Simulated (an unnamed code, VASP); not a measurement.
Zr6GeRu: VASP beside the unnamed code

```
CELL_PARAMETERS angstrom
3.41740 0.00000 0.00000
0.00000 3.41740 0.00000
0.00000 0.00000 14.04936
ATOMIC_POSITIONS crystal
Zr 0.50000 0.50000 0.39382
Zr 0.50000 0.50000 0.60618
Zr 0.50000 0.50000 0.88839
Zr 0.00000 0.00000 0.74383
Zr 0.50000 0.50000 0.11161
Zr 0.00000 0.00000 0.25617
Ge 0.00000 0.00000 0.50000
Ru 0.00000 0.00000 0.00000
```

Alike in both runs: functional PBE; k mesh 10 × 10 × 4; occupations gaussian, width 0.1 eV; no spin polarisation.

The unnamed code relaxed the structure, and its values are those at the end. VASP's run is a single point on that final structure, the one shown.

|  | VASP | unnamed code |
| --- | --- | --- |
| version | VASP 6.6.1 | unnamed code |
| potentials or method | VASP PAW PBE potentials, release 64 (Zr_sv, Ge_d, Ru_pv) | scalar-relativistic, plane waves, PAW |
| plane-wave cutoff (eV) | 620 | 420 |
| valence electrons in the cell | 100 | 102 |

```tsv
	VASP	unnamed code	unnamed code less VASP
gap on the k mesh at the Fermi level (eV)	none	none	-
pressure (GPa)	0.1	0.0	-0.06
rms of the force components (eV/Å)	0.006	0.001	-0.0049
```

A gap of «none» marks a metal or a gap that the smearing closes. VASP's potentials hold 100 valence electrons a cell and the unnamed code's 102, so a difference there can come from the potentials and not from the codes.

Run times:

|  | VASP | unnamed code |
| --- | --- | --- |
| wall time | not given | 220 s |
| run on | 4 cores (one MPI rank each) | 1 thread |
| processor | AMD EPYC 9R45 (Zen 5) | Intel Xeon at 2.7 GHz |
| launch command | `mpirun -np 4 vasp_std > vasp.out` | `dft run input.yaml --threads 1 --pin off --max-ram 2560MiB --backend cpu --events-out ev --progress --plain --runs-dir out` |

Each run was timed once on a host shared with other jobs, which can slow it. The unnamed code's time covers its whole relaxation, of 6 steps. The unnamed code was a development build.
